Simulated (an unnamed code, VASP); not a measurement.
**One calculation of Zr3Sb2, two programs**

INCAR

```
  ALGO = Normal
  EDIFF = 1E-6
  EDIFFG = -0.04
  ENCUT = 600
  GGA = PE
  IBRION = 2
  ISIF = 3
  ISMEAR = 0
  LASPH = T
  LCHARG = F
  LREAL = F
  LWAVE = F
  NELM = 60
  NSW = 90
  PREC = Accurate
  SIGMA = 0.1
```

File KPOINTS:

```
k-points
0
Gamma
  4 4 4
```

File POSCAR:

```
Zr3Sb2
1.0
    4.7464155300      0.0000000000      0.0000000000
    0.0000000000      4.7464155300      0.0000000000
    0.0000000000      0.0000000000      4.7464155300
Zr Sb
3 2
Direct
    0.0000000000      0.5000000000      0.5000000000
    0.5000000000      0.0000000000      0.5000000000
    0.5000000000      0.5000000000      0.0000000000
    0.0000000000      0.0000000000      0.0000000000
    0.5000000000      0.5000000000      0.5000000000
```

Input for the unnamed code:

```yaml
crystal:
  lattice:
    - [4.74641553, 0.0, 0.0]
    - [0.0, 4.74641553, 0.0]
    - [0.0, 0.0, 4.74641553]
  atoms:
    - { symbol: Zr, position: [0.0, 0.5, 0.5] }
    - { symbol: Zr, position: [0.5, 0.0, 0.5] }
    - { symbol: Zr, position: [0.5, 0.5, 0.0] }
    - { symbol: Sb, position: [0.0, 0.0, 0.0] }
    - { symbol: Sb, position: [0.5, 0.5, 0.5] }
basis:
  ecutwfc: 420
kpoints:
  mp_grid: { grid: [4, 4, 4] }
hamiltonian:
  xc: pbe
scf:
  occupations: { method: gaussian, width: 0.1 }
  lower_state_search: "off"
output:
  forces: true
  stress: true
  eigenvalues: true
relax:
  adjacent_minimum: "off"
  f_tol: 0.04
  max_steps: 70
  cell: { stress_tol: 0.4 }
```

Alike in both runs: task relaxation of cell and atoms; functional PBE; k mesh 4 × 4 × 4; occupations gaussian, width 0.1 eV; no spin polarisation.

```csv
,VASP,unnamed code
version,VASP 6.6.1,unnamed code
potentials or method,"VASP PAW PBE potentials, release 64 (Zr_sv, Sb), cutoff 600 eV","scalar-relativistic, plane waves, PAW"
valence electrons in the cell,46,66
```

|  | VASP | unnamed code | unnamed code less VASP |
| --- | --- | --- | --- |
| gap on the k mesh at the Fermi level, each at its own relaxed structure (eV) | none | none | - |
| relaxed volume (Å³/atom) | 29.49 | 29.34 | -0.154 |
| relaxed cell length with the largest relative difference (Å) | 5.283 | 5.274 | -0.0092 |

A gap of «none» marks a metal or a gap that the smearing closes. VASP's potentials hold 46 valence electrons a cell and the unnamed code's 66, so a difference there can come from the potentials and not from the codes.

Neither program's run includes spin-orbit coupling. Noted on VASP's run: the volume moved by over 15 %.

Run times:

|  | unnamed code | VASP |
| --- | --- | --- |
| wall time | 18 s | not given |
| run on | 1 thread | 1 core |
| processor | Arm Neoverse V1 | Intel Xeon Platinum 8259CL (Skylake/Cascade Lake) |
| launch command | `dft run input.yaml --threads 1 --pin off --max-ram 2048MiB --backend cpu --events-out ev --progress --plain --runs-dir out` | `mpirun -np 1 vasp_std > vasp.out` |

Each time is that of a single run on a host shared with other jobs, which can slow it. The unnamed code's time covers its whole relaxation, of 6 steps. The unnamed code was a development build. These times show the scale of the cost.
